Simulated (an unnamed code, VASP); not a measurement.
## One calculation of Hf16O31, two programs

```
CELL_PARAMETERS angstrom
3.55802 -3.55802 -5.17186
3.55802 -3.55802 5.17186
-7.11604 -7.11604 0.00000
ATOMIC_POSITIONS crystal
Hf 0.73356 0.24881 0.75626
Hf 0.25327 0.74844 0.74989
Hf 0.50012 0.00101 0.50108
Hf 0.99876 0.49508 0.49912
Hf 0.25410 0.75034 0.25011
Hf 0.74832 0.24911 0.24814
Hf 0.00073 0.49593 0.99927
Hf 0.50059 0.01549 0.99301
Hf 0.99999 0.99817 0.00034
Hf 0.49943 0.50541 0.00216
Hf 0.75106 0.74937 0.74891
Hf 0.24384 0.24983 0.74694
Hf 0.50100 0.50151 0.50060
Hf 0.99983 0.99675 0.49853
Hf 0.24781 0.24818 0.24859
Hf 0.75246 0.74943 0.25074
O 0.02377 0.72569 0.87468
O 0.27499 0.97558 0.62698
O 0.77502 0.47484 0.62455
O 0.02500 0.72417 0.37462
O 0.52360 0.22547 0.37444
O 0.77363 0.47417 0.12225
O 0.27434 0.97408 0.12472
O 0.71570 0.51856 0.87029
O 0.23095 0.03387 0.87908
O 0.47856 0.27744 0.63156
O 0.97575 0.77494 0.62541
O 0.22656 0.02357 0.37503
O 0.72563 0.52260 0.37419
O 0.97423 0.77347 0.12387
O 0.47161 0.27050 0.11729
O 0.97346 0.27743 0.86783
O 0.47176 0.77567 0.88138
O 0.72515 0.02472 0.62582
O 0.22549 0.52648 0.62440
O 0.47404 0.77196 0.38271
O 0.97735 0.27521 0.36649
O 0.22276 0.52375 0.12469
O 0.72454 0.02399 0.12351
O 0.76833 0.98081 0.87470
O 0.27997 0.46920 0.87458
O 0.52267 0.72400 0.63025
O 0.03120 0.22798 0.61310
O 0.27684 0.47252 0.37450
O 0.77305 0.97623 0.37464
O 0.02518 0.22652 0.11901
O 0.52125 0.71796 0.13614
```

Alike in both runs: functional PBE; k mesh 2 × 2 × 1; occupations gaussian, width 0.05 eV; collinear spin.

The unnamed code relaxed the structure, and its values are those at the end. VASP's run is a single point on that final structure, the one shown.

|  | VASP | unnamed code |
| --- | --- | --- |
| version | VASP 6.6.1 | unnamed code |
| potentials or method | VASP PAW PBE potentials, release 64 (Hf_pv, O) | scalar-relativistic, plane waves, PAW |
| plane-wave cutoff (eV) | 520 | 420 |
| valence electrons in the cell | 346 | 602 |

|  | VASP | unnamed code | unnamed code less VASP |
| --- | --- | --- | --- |
| rms of the force components (eV/Å) | 0.030 | 0.010 | -0.0199 |
| net moment per atom (μB) | 0.00 | 0.00 | 0.000 |

With one functional, cell and mesh, what is left measures potentials, basis and numerics. VASP's potentials hold 346 valence electrons a cell and the unnamed code's 602, so a difference there can come from the potentials and not from the codes. The unnamed code's warnings: seeded moment not kept.

The k mesh is coarse, so the values compare programs but aren't converged. Spin-orbit coupling is off throughout.

Run times:

|  | unnamed code | VASP |
| --- | --- | --- |
| wall time | 244 s | not given |
| run on | 4 threads | 4 cores (one MPI rank each) |
| processor | Arm Neoverse V1 | Intel Xeon Platinum 8488C (Sapphire Rapids) |
| launch command | `dft run input.yaml --threads 4 --pin off --max-ram 10240MiB --backend cpu --events-out ev --progress --plain --runs-dir out` | `mpirun -np 4 vasp_std > vasp.out` |

Each run was timed once on a shared host, so it is rough. The unnamed code's time covers its whole relaxation, of 6 steps. The unnamed code was a development build. These times show the scale of the cost.
